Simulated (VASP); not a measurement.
# Sr3BiB in VASP: further runs, part 2 of 2

VASP 6.6.1. Earlier steps stand in the parts before.

### Step 3. Single point, PBE

This run uses another cell than the first one, of 33.76 Å³/atom.

Contents of INCAR:

```
  ALGO = Fast
  EDIFF = 1E-6
  ENCUT = 520
  GGA = PE
  ISIF = 2
  ISMEAR = 0
  LASPH = T
  LCHARG = F
  LREAL = F
  LWAVE = F
  NBANDS = 59
  NELM = 80
  PREC = Accurate
  SIGMA = 0.2
```

Contents of KPOINTS:

```
k-points
0
Gamma
  4 4 2
```

Contents of POSCAR:

```
Sr3BiB
1.0
    0.0022108717      5.5258540182     -0.0014356343
    0.0027700612     -0.0014342708      5.5317290022
   11.0447767206      0.0045554735      0.0056445033
Sr B Bi
6 2 2
Direct
    0.0005524033     -0.0000334449      0.2500055139
    0.0004757387      0.0002368546      0.7499959688
    0.4999698489     -0.0005341505      0.0000820461
    0.4999406223      0.0003439583      0.4998871675
   -0.0004344077      0.4996999229     -0.0000214490
    0.0000918138      0.5003482036      0.5001789105
   -0.0000399706     -0.0003018631      0.0000075794
   -0.0001499628      0.0003244411      0.4999659864
    0.4998425020      0.5005615863      0.2498644547
    0.4997514122      0.4993544917      0.7500338219
```

Potentials or basis: VASP PAW PBE potentials, release 64 (Sr_sv, B, Bi_d).

Launch:

```
$ cat potpaw_PBE.64/Sr_sv/POTCAR potpaw_PBE.64/B/POTCAR potpaw_PBE.64/Bi_d/POTCAR > POTCAR
$ mpirun -np 1 vasp_std > vasp.out
```

OUTCAR:

```text
EDIFF = 1E-6
   ENCUT = 520
   GGA = PE
   ISIF = 2
   ISMEAR = 0
   LASPH = T
   LREAL = F
   NELM = 80
   PREC = Accurate

 ion  position               nearest neighbor table
   1  0.001  1.000  0.250-   8 2.76   7 2.76   3 3.90   4 3.90   9 3.91   5 3.91   4 3.91   6 3.91
                             9 3.91   9 3.91   3 3.91   5 3.91   6 3.91   9 3.92
   2  0.000  0.000  0.750-   7 2.76   8 2.76  10 3.90   4 3.90   6 3.91   3 3.91   3 3.91   5 3.91
                             5 3.91   6 3.91  10 3.91   4 3.91  10 3.91  10 3.91
   3  0.500  0.999  0.000-   7 2.76   7 2.76   9 3.90   1 3.90  10 3.91   2 3.91   2 3.91   5 3.91
                             5 3.91   5 3.91   1 3.91  10 3.91   9 3.91   5 3.91
   4  0.500  0.000  0.500-   8 2.76   8 2.76   2 3.90   1 3.90   1 3.91   9 3.91  10 3.91   6 3.91
                             6 3.91   9 3.91   6 3.91   2 3.91   6 3.91  10 3.91
   5  1.000  0.500  1.000-   7 2.77   7 2.77   9 3.90  10 3.90   1 3.91  10 3.91   3 3.91   9 3.91
                             2 3.91   3 3.91   2 3.91   3 3.91   1 3.91   3 3.91
   6  0.000  0.500  0.500-   8 2.77   8 2.77  10 3.90   2 3.91  10 3.91   9 3.91   1 3.91   4 3.91
                             2 3.91   4 3.91   4 3.91   4 3.91   9 3.91   1 3.91
   7  1.000  1.000  0.000-   1 2.76   2 2.76   3 2.76   3 2.76   5 2.77   5 2.77
[... 1455 lines left out ...]

  FORCE on cell =-STRESS in cart. coord.  units (eV):
  Direction    XX          YY          ZZ          XY          YZ          ZX
  --------------------------------------------------------------------------------------
  -------------------------------------------------------------------------------------
  Total        0.3063920      0.2502953      0.1558952     -0.0286992      0.0182631     -0.0357877
  in kB        1.4540221      1.1878080      0.7398205     -0.1361956      0.0866699     -0.1698349
  external PRESSURE =       1.1272169 kB  Pullay stress =       0.0000000 kB

 VOLUME and BASIS-vectors are now :
 -----------------------------------------------------------------------------
  energy-cutoff  :      520.00
  volume of cell :      337.61
      direct lattice vectors                 reciprocal lattice vectors
     0.002210872  5.525854018 -0.001435634    -0.000074665  0.180967544  0.000046959
     0.002770061 -0.001434271  5.531729002    -0.000092406  0.000047003  0.180775364
    11.044776721  0.004555473  0.005644503     0.090540574 -0.000036237 -0.000045348

 POSITION                                       TOTAL-FORCE (eV/Angst)
 -----------------------------------------------------------------------------------
      2.76403      0.00276      5.53295        -0.000669     -0.004241      0.001095
      8.28354      0.00605      0.00554         0.000689     -0.003720     -0.001990
      0.00478      2.76133      5.52806        -0.001134      0.000228      0.000815
      5.52225      2.76488      0.00401         0.000842      0.003026      0.000558
     11.04813      5.52729      2.76841         0.000084      0.001665      0.002090
      5.52575      0.00207      2.77061        -0.002425     -0.001991     -0.003601
      0.00506      5.52420      5.52862        -0.000551      0.000052      0.001196
      5.52422      5.52730      0.00318         0.001831      0.002583     -0.000852
      2.76219      2.76248      2.76966         0.002282      0.000930     -0.003439
      8.28644      2.76425      2.76581        -0.000950      0.001467      0.004128
 -----------------------------------------------------------------------------------
    total drift:                               -0.000092      0.000077     -0.000010

  FREE ENERGIE OF THE ION-ELECTRON SYSTEM (eV)
  ---------------------------------------------------
  free  energy   TOTEN  =       -32.1662353078 eV

  energy  without entropy=      -32.0214336623  energy(sigma->0) =      -32.09383449
```

stdout:

```text
POSCAR found type information on POSCAR SrB Bi
 POSCAR found :  3 types and      10 ions
 scaLAPACK will be used
 LDA part: xc-table for (Slater+PW92), standard interpolation
 POSCAR, INCAR and KPOINTS ok, starting setup
 FFT: planning ... GRIDC
 FFT: planning ... GRID_SOFT
 FFT: planning ... GRID
 WAVECAR not read
 entering main loop
WARNING in EDDRMM: call to ZHEGV failed, returncode =   8  4     45
WARNING in EDDRMM: call to ZHEGV failed, returncode =   6  3     37
WARNING in EDDRMM: call to ZHEGV failed, returncode =   6  3     52
WARNING in EDDRMM: call to ZHEGV failed, returncode =   8  4     40
WARNING in EDDRMM: call to ZHEGV failed, returncode =   6  3     33
WARNING in EDDRMM: call to ZHEGV failed, returncode =   6  3     37
WARNING in EDDRMM: call to ZHEGV failed, returncode =   6  3     35
WARNING in EDDRMM: call to ZHEGV failed, returncode =   8  4     35
```

Run time: 34 min. Hardware: 1 thread of Intel Xeon Platinum 8375C at 2.90GHz (Ice Lake), shared host; peak memory 0.6 GiB.

What came out:

| Property | Result |
| --- | --- |
| Free energy | -32.1662 eV |
| Pressure | 0.1 GPa |
| Largest force | 0.005 eV/Å |
| Band gap on the k mesh | zero (bands 48 and 49 overlap by 1.36 eV) |

Forces in eV/Å, atoms in the order of the input:
```
Sr  -0.001 -0.004  0.001
Sr   0.001 -0.004 -0.002
Sr  -0.001  0.000  0.001
Sr   0.001  0.003  0.001
Sr   0.000  0.002  0.002
Sr  -0.002 -0.002 -0.004
B   -0.001  0.000  0.001
B    0.002  0.003 -0.001
Bi   0.002  0.001 -0.003
Bi  -0.001  0.001  0.004
```

Levels at points of the mesh, in eV from the Fermi level:
| k point | band 46 | band 47 | band 48 | band 49 | band 50 | band 51 |
| --- | --- | --- | --- | --- | --- | --- |
| (0.00, 0.00, 0.00) | 0.37 | 0.38 | 0.46 | 0.69 | 0.69 | 1.34 |
| (0.50, 0.00, 0.00) | -0.44 | -0.44 | 0.01 | 0.37 | 0.38 | 1.73 |
| (0.00, 0.50, 0.00) | -0.44 | -0.43 | 0.02 | 0.38 | 0.38 | 1.73 |
| (0.50, 0.50, 0.00) | -1.20 | -0.93 | -0.43 | -0.43 | 0.03 | 2.25 |
| (0.00, 0.00, 0.50) | -0.13 | 0.61 | 0.61 | 0.62 | 0.62 | 1.09 |
| (0.50, 0.00, 0.50) | -0.39 | -0.19 | -0.19 | 0.17 | 0.17 | 2.06 |
| (0.00, 0.50, 0.50) | -0.39 | -0.19 | -0.18 | 0.17 | 0.17 | 2.07 |
| (0.50, 0.50, 0.50) | -0.81 | -0.75 | -0.75 | -0.75 | -0.75 | 2.47 |

Caveat: spin-orbit coupling is left out, which moves the levels of the heavy elements.

### Step 4. Relaxation of cell and atoms, PBE

Contents of INCAR:

```
SYSTEM = Sr3BiB
  ALGO = Fast
  EDIFF = 1E-6
  EDIFFG = -0.01
  ENCUT = 600
  GGA = PE
  IBRION = 2
  ISIF = 3
  ISMEAR = 0
  LASPH = .True.
  LCHARG = .False.
  LREAL = .False.
  LWAVE = .False.
  NELM = 100
  NSW = 100
  PREC = Accurate
  SIGMA = 0.1
```

Contents of KPOINTS:

```
k-points
0
Gamma
  8 8 8
  0 0 0
```

Contents of POSCAR:

```
Sr3BiB
1.0
    5.5196070133      0.0000000000      0.0000000000
    0.0000000000      5.5196070133      0.0000000000
    0.0000000000      0.0000000000      5.5196070133
Sr B Bi
3 1 1
Direct
    0.5000000000      0.0000000000      0.0000000000
    0.0000000000      0.5000000000      0.0000000000
    0.0000000000      0.0000000000      0.5000000000
    0.0000000000      0.0000000000      0.0000000000
    0.5000000000      0.5000000000      0.5000000000
```

Launch:

```
$ cat potpaw_PBE.64/Sr_sv/POTCAR potpaw_PBE.64/B/POTCAR potpaw_PBE.64/Bi_d/POTCAR > POTCAR
$ mpirun -np 1 vasp_std > vasp.out
```

Run time: 15 min. Hardware: 1 thread of Intel Xeon Platinum 8375C at 2.90GHz (Ice Lake), shared host; peak memory 0.47 GiB.

It converged, with:

- Free energy: -16.0583 eV
- Relaxed volume: 33.71 Å³/atom
- Relaxed cell: a = 5.524 Å, b = 5.524 Å, c = 5.524 Å, α = 90.00°, β = 90.00°, γ = 90.00°
- Space group after relaxing (to 0.1 Å): Pm-3m (No. 221)
- Energy gained by relaxing: 0.0 meV/atom
- Ionic steps: 2
- Pressure after relaxing: 0.0 GPa
- Band gap on the k mesh: zero (bands 24 and 25 overlap by 2.00 eV)

Step by step:
```tsv
step	energy change (eV)	largest force (eV/Å)	pressure (GPa)	volume (Å³)
1	0.0000	0.0000	0.08	168.16
2	-0.0001	0.0000	0.01	168.57
```

Final structure:
```cif
data_structure
_symmetry_space_group_name_H-M 'P 1'
_symmetry_Int_Tables_number 1
_cell_length_a 5.5241
_cell_length_b 5.5241
_cell_length_c 5.5241
_cell_angle_alpha 90.000
_cell_angle_beta 90.000
_cell_angle_gamma 90.000
_cell_volume 168.57
loop_
_atom_site_label
_atom_site_type_symbol
_atom_site_fract_x
_atom_site_fract_y
_atom_site_fract_z
_atom_site_occupancy
Sr1 Sr 0.50000 0.00000 0.00000 1
Sr2 Sr 0.00000 0.50000 0.00000 1
Sr3 Sr 0.00000 0.00000 0.50000 1
B1 B 0.00000 0.00000 0.00000 1
Bi1 Bi 0.50000 0.50000 0.50000 1
```

Levels at points of the mesh, in eV from the Fermi level:
| k point | band 21 | band 22 | band 23 | band 24 | band 25 | band 26 | band 27 | band 28 |
| --- | --- | --- | --- | --- | --- | --- | --- | --- |
| (0.00, 0.00, 0.00) | -0.64 | -0.64 | 0.40 | 0.63 | 0.63 | 1.29 | 1.29 | 1.29 |
| (0.50, 0.00, 0.00) | -0.97 | -0.87 | -0.87 | 0.32 | 0.32 | 1.66 | 1.67 | 1.80 |
| (0.50, 0.50, 0.00) | -2.28 | -1.00 | -0.49 | -0.49 | -0.04 | 2.20 | 2.53 | 2.53 |
| (0.50, 0.50, 0.50) | -1.63 | -1.63 | -1.27 | -1.27 | -1.27 | 2.35 | 2.36 | 2.36 |

Caveat: spin-orbit coupling is left out, which moves the levels of the heavy elements.

### Step 5. Overview

| task | cell | k mesh | cutoff (eV) | smearing | gap on the mesh (eV) | pressure (GPa) |
| --- | --- | --- | --- | --- | --- | --- |
| single point | a = 5.520, b = 5.520, c = 11.039 Å, 10 atoms, atomic positions A | 4 × 4 × 2 | 520 | gaussian 0.2 eV | none | 0.2 |
| single point | a = 5.526, b = 5.532, c = 11.045 Å, angles 89.9, 90.0, 90.0°, 10 atoms, atomic positions B | 4 × 4 × 2 | 520 | gaussian 0.2 eV | none | 0.1 |
| relaxation of cell and atoms | relaxed from a = 5.520 Å, 5 atoms, atomic positions C | 8 × 8 × 8 | 600 | gaussian 0.1 eV | none | 0.0 |

Alike in all rows: level PBE; potentials or basis VASP PAW PBE potentials, release 64 (Sr_sv, B, Bi_d); no spin polarisation.

Caveats: spin-orbit coupling is left out, which moves the levels of the heavy elements.

Absolute energies hang on the potentials; compare differences alone.
